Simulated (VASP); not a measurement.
# Mo3HS6 in VASP: notebook

Mo3HS6 is run at these levels: PBEsol; tasks: single point.

Everything below comes from runs of VASP 6.6.1. Logs are shortened: lines on timing, memory, paths and dates and some standing lists are left out, and cuts for length are marked.

### Step 1. The cell of the first run

The cell holds a slab with vacuum, 10 atoms: a = 3.120 Å, b = 6.347 Å, c = 25.660 Å, α = 90.00°, β = 90.00°, γ = 104.23°.

### Step 2. Single point, PBEsol

File INCAR:

```
SYSTEM = Mo3HS6
PREC     = Accurate       ! precision mode
ENCUT    = 400            ! plane-wave cutoff, eV
EDIFF    = 1E-6           ! SCF threshold, eV
ISMEAR   = 0              ! smearing method
SIGMA    = 0.1            ! smearing width, eV
LREAL    = .False.        ! projectors in reciprocal space
LASPH    = .True.         ! aspherical terms in the spheres
NELM     = 120            ! most SCF steps
ALGO     = Normal         ! electronic algorithm
ISIF     = 2              ! what is computed and relaxed
LWAVE    = .False.        ! write WAVECAR
LCHARG   = .False.        ! write CHGCAR
LDIPOL   = .True.       
IDIPOL   = 3            
DIPOL    = 0.5 0.5 0.463
GGA      = PS             ! functional
NBANDS   = 50             ! bands
GGA_COMPAT= .False.      
NELMDL   = -8
```

File KPOINTS:

```
Automatic mesh
0
Gamma
  10 5 1
  0 0 0
```

File POSCAR:

```
Mo3HS6
1.0
    3.1204068985      0.0000000000      0.0000000000
   -1.5602034492      6.1523257957      0.0000000000
    0.0000000000      0.0000000000     25.6597815141
S Mo H
6 3 1
Direct
    0.8927216587      0.7854433174      0.3312576919
    0.1715891272      0.3431782543      0.3824398182
    0.4248770516      0.8497541032      0.4354374436
    0.7047428115      0.4094654124      0.4861970894
    0.9628665561      0.9257405526      0.5411345583
    0.1730160878      0.3460381128      0.6172031673
    0.5321553930      0.0643107859      0.3568487551
    0.0634283179      0.1268429315      0.4560351157
    0.6028601598      0.2057221030      0.5588565878
    0.1730160878      0.6793714461      0.4672097742
```

Potentials or basis: VASP PAW PBE potentials, release 64 (S, Mo_sv, H).

The run is started by

```console
> cat potpaw_PBE.64/S/POTCAR potpaw_PBE.64/Mo_sv/POTCAR potpaw_PBE.64/H/POTCAR > POTCAR
> mpirun -np 1 vasp_std > vasp.out
```

OUTCAR:

```text
SYSTEM = Mo3HS6
   PREC = Accurate
   ENCUT = 400
   EDIFF = 1E-6
   ISMEAR = 0
   LREAL = .False.
   LASPH = .True.
   NELM = 120
   ISIF = 2
   GGA = PS
   NELMDL = -8

 ion  position               nearest neighbor table
   1  0.893  0.785  0.331-   7 2.41   7 2.41
   2  0.172  0.343  0.382-   8 2.31   7 2.41   7 2.41
   3  0.425  0.850  0.435-  10 1.43   8 2.37   8 2.37   7 2.41
   4  0.705  0.409  0.486-   9 2.25   8 2.46   8 2.46
   5  0.963  0.926  0.541-   9 2.37   9 2.37   8 2.51
   6  0.173  0.346  0.617-   9 2.33   9 2.33
   7  0.532  0.064  0.357-   3 2.41   2 2.41   2 2.41   1 2.41   1 2.41   8 3.01   8 3.01
   8  0.063  0.127  0.456-   2 2.31   3 2.37   3 2.37   4 2.46   4 2.46   5 2.51   7 3.01   7 3.01
                             9 3.10   9 3.10
   9  0.603  0.206  0.559-   4 2.25   6 2.33   6 2.33   5 2.37   5 2.37   8 3.10   8 3.10
  10  0.173  0.679  0.467-   3 1.43

  LATTYP: Found a base centered orthorhombic cell.
 ALAT       =     3.1204068985
 B/A-ratio  =     3.9432843189
 C/A-ratio  =     8.2232165063

  Lattice vectors:

 A1 = (   1.5602034492,  -6.1523257957,   0.0000000000)
 A2 = (   1.5602034493,   6.1523257957,   0.0000000000)
 A3 = (   0.0000000000,   0.0000000000,  25.6597815141)

Analysis of symmetry for initial positions (statically):
=====================================================================
 Subroutine PRICEL returns:
 Original cell was already a primitive cell.

 Routine SETGRP: Setting up the symmetry group for a
 base centered orthorhombic supercell.

 Subroutine GETGRP returns: Found  1 space group operations
 (whereof  1 operations were pure point group operations)
 out of a pool of  8 trial point group operations.

The static configuration has the point symmetry C_1 .

Analysis of symmetry for dynamics (positions and initial velocities):
=====================================================================
 Subroutine PRICEL returns:
 Original cell was already a primitive cell.

 Routine SETGRP: Setting up the symmetry group for a
 base centered orthorhombic supercell.

 Subroutine GETGRP returns: Found  1 space group operations
 (whereof  1 operations were pure point group operations)
 out of a pool of  8 trial point group operations.

The dynamic configuration has the point symmetry C_1 .

 Subroutine INISYM returns: Found  1 space group operations
 (whereof  1 operations are pure point group operations),
 and found     1 'primitive' translations

----------------------------------------------------------------------------------------

                                     Primitive cell

  volume of cell :     492.6103

[... 147 lines left out ...]
  volume/ion in A,a.u.               =      49.26       332.43
  Fermi-wavevector in a.u.,A,eV,Ry     =   0.889439  1.680795 10.763585  0.791101
  Thomas-Fermi vector in A             =   2.010999
   LORBIT       =      0    0 simple, 1 ext, 2 COOP (PROOUT), +10 PAW based schemes
   GGA     = PS    functional components
   LHFCALC =     F    Hartree Fock is set to
   AEXX    =    0.0000 exact exchange contribution
   IVDW    =     0    specifies the selected vdW correction
   LEPSILON=     F    determine dielectric tensor
   LRPA    =     F    only Hartree local field effects (RPA)
 non-spin polarized calculation
 Gauss-broadening in eV      SIGMA  =   0.10
  energy-cutoff  :      400.00
  volume of cell :      492.61
 maximum number of plane-waves:      9010
   NGX = 11   NGY = 21   NGZ = 83

 dipolmoment           0.000000      0.000000     -0.712536 electrons x Angstroem

 number of electron      79.0000000 magnetization

 dipolmoment           0.000000      0.000000      0.062549 electrons x Angstroem

 Free energy of the ion-electron system (eV)
  ---------------------------------------------------
  ext. energy  EPLUGINS =         0.00000000
  ---------------------------------------------------
  free energy    TOTEN  =       -68.33632335 eV

  energy without entropy =      -68.30705775  energy(sigma->0) =      -68.32169055

 E-fermi :  -0.9192     XC(G=0):  -4.2112

 val. band max:       -0.9233037567   @ k =   0.3000  -0.0000   0.0000
 cond. band min:      -0.9067327238   @ k =   0.0000   0.0000   0.0000
 fundamental gap:      0.0165710329
 Fermi energy:        -0.9191983909

 k-point     1 :       0.0000    0.0000    0.0000
  band No.  band energies     occupation
      1     -62.5702      2.00000
      2     -62.3265      2.00000
      3     -62.2942      2.00000
      4     -36.8679      2.00000
      5     -36.6844      2.00000
      6     -36.6671      2.00000
[... 1261 lines left out ...]
     49       2.2082      0.00000
     50       2.5256      0.00000

 [... further k-points ...]

------------------------ aborting loop because EDIFF is reached ----------------------------------------

 vacuum level on the upper side and lower side of the slab       (xc-potential included)         0.150        -0.461

  FORCE on cell =-STRESS in cart. coord.  units (eV):
  Direction    XX          YY          ZZ          XY          YZ          ZX
  --------------------------------------------------------------------------------------
  -------------------------------------------------------------------------------------
  Total       -0.7472054     -0.6581606     -0.5257851     -0.1287612     -0.8795196      0.6116353
  in kB       -2.4302284     -2.1406169     -1.7100759     -0.4187860     -2.8605701      1.9892968
  external PRESSURE =      -2.0936404 kB  Pullay stress =       0.0000000 kB

 VOLUME and BASIS-vectors are now :
 -----------------------------------------------------------------------------
  energy-cutoff  :      400.00
  volume of cell :      492.61
      direct lattice vectors                 reciprocal lattice vectors
     3.120406899  0.000000000  0.000000000     0.320471026  0.081270078  0.000000000
    -1.560203449  6.152325796  0.000000000     0.000000000  0.162540157  0.000000000
     0.000000000  0.000000000 25.659781514     0.000000000  0.000000000  0.038971493

 POSITION                                       TOTAL-FORCE (eV/Angst)
 -----------------------------------------------------------------------------------
      1.56020      4.83230      8.50000        -0.054480      1.581408     -0.826274
      0.00000      2.11134      9.81332        -0.027090      0.884486     -1.558625
      0.00000      5.22796     11.17323         0.283083      1.029775     -0.899938
      1.56023      2.51916     12.47571         0.016440      0.419752     -0.325852
      1.56019      5.69546     13.88539        -0.054594      0.060123      0.267068
     -0.00001      2.12894     15.83730         0.122140     -0.141049     -0.095664
      1.56020      0.39566      9.15666        -0.175927     -2.781289      2.749225
      0.00002      0.78038     11.70176         0.180881     -0.082160      0.375120
      1.56020      1.26567     14.34014        -0.095975     -0.114237      0.318786
     -0.52008      4.17971     11.98850        -0.194479     -0.856809     -0.003847
 -----------------------------------------------------------------------------------
    total drift:                               -0.001080      0.000453     -0.000024

  FREE ENERGIE OF THE ION-ELECTRON SYSTEM (eV)
  ---------------------------------------------------
  free  energy   TOTEN  =       -68.3363233502 eV

  energy  without entropy=      -68.3070577470  energy(sigma->0) =      -68.32169055

 vacuum level on the upper side and lower side of the slab         4.422         3.801
```

It took 25 min on 1 thread of Oxide Virtual Turin-like, shared host; peak memory 0.54 GiB.

What came out:

```yaml
Free_energy: -68.3363 eV
Largest_force: 3.915 eV/Å
Band_gap_on_the_k_mesh: zero (an odd number of electrons rules out a gap without spin polarisation)
```

Forces in eV/Å, atoms in the order of the input:
```
S   -0.054  1.581 -0.826
S   -0.027  0.884 -1.559
S    0.283  1.030 -0.900
S    0.016  0.420 -0.326
S   -0.055  0.060  0.267
S    0.122 -0.141 -0.096
Mo  -0.176 -2.781  2.749
Mo   0.181 -0.082  0.375
Mo  -0.096 -0.114  0.319
H   -0.194 -0.857 -0.004
```

Caveat: the PAW data sets were made with another functional, which shifts forces and pressure a little; an odd number of electrons without spin polarisation forces a metal; a magnetic or distorted state may lie lower.

### Step 3. Single point, PBEsol

File INCAR:

```
PREC     = Accurate       # precision mode
ENCUT    = 400            # plane-wave cutoff, eV
EDIFF    = 1E-6           # SCF threshold, eV
ISMEAR   = 0              # smearing method
SIGMA    = 0.1            # smearing width, eV
LREAL    = F              # projectors in reciprocal space
LASPH    = T              # aspherical terms in the spheres
NELM     = 120            # most SCF steps
ALGO     = Normal         # electronic algorithm
ISIF     = 2              # what is computed and relaxed
LWAVE    = F              # write WAVECAR
LCHARG   = T              # write CHGCAR
LDIPOL   = T            
IDIPOL   = 3            
DIPOL    = 0.5 0.5 0.475
GGA      = PS             # functional
LELF     = T              # ELF
LVHAR    = T            
LVACPOTAV= T            
NBANDS   = 50             # bands
GGA_COMPAT= F            
NELMDL   = -8
```

File KPOINTS:

```
Automatic mesh
0
Gamma
  10 5 1
```

Changes to POSCAR since step 2:

```diff
@@ -17,2 +17,2 @@
     0.6028601598      0.2057221030      0.5588565878
-    0.1730160878      0.6793714461      0.4672097742
+    0.1730160878      0.8460381128      0.5828857629
```

Potentials or basis: VASP PAW PBE potentials, release 64 (S, Mo_sv, H).

The run is started by

```console
> cat potpaw_PBE.64/S/POTCAR potpaw_PBE.64/Mo_sv/POTCAR potpaw_PBE.64/H/POTCAR > POTCAR
> mpirun -np 1 vasp_std > vasp.out
```

Run time: 28 min. Hardware: 1 thread of Oxide Virtual Turin-like, shared host; peak memory 0.55 GiB.

It converged, with:

```
Free energy            : -68.2922 eV
Largest force          : 3.984 eV/Å
Band gap on the k mesh : zero (an odd number of electrons rules out a gap without spin polarisation)
```

Forces on the atoms (eV/Å):
```
S    0.089  1.549 -0.567
S   -0.095  0.770 -1.019
S    0.097  0.152 -1.287
S    0.180  0.355 -0.161
S   -0.444 -1.088  0.578
S    0.176 -0.064 -0.178
Mo  -0.053 -2.925  2.705
Mo   0.054  0.686 -0.246
Mo  -0.032  0.651  0.191
H    0.027 -0.087 -0.015
```

Levels at points of the mesh, in eV from the Fermi level:
| k point | band 36 | band 37 | band 38 | band 39 | band 40 | band 41 | band 42 | band 43 |
| --- | --- | --- | --- | --- | --- | --- | --- | --- |
| (0.00, 0.00, 0.00) | -1.37 | -1.15 | -0.88 | -0.83 | -0.44 | 0.14 | 0.26 | 1.09 |
| (0.50, 0.00, 0.00) | -1.88 | -1.49 | -0.63 | -0.07 | 0.38 | 0.45 | 1.26 | 1.64 |

Caveat: the PAW data sets were made with another functional, which shifts forces and pressure a little; an odd number of electrons without spin polarisation forces a metal; a magnetic or distorted state may lie lower.

The gap in the log of VASP goes by the Fermi energy; the results here count the filled bands.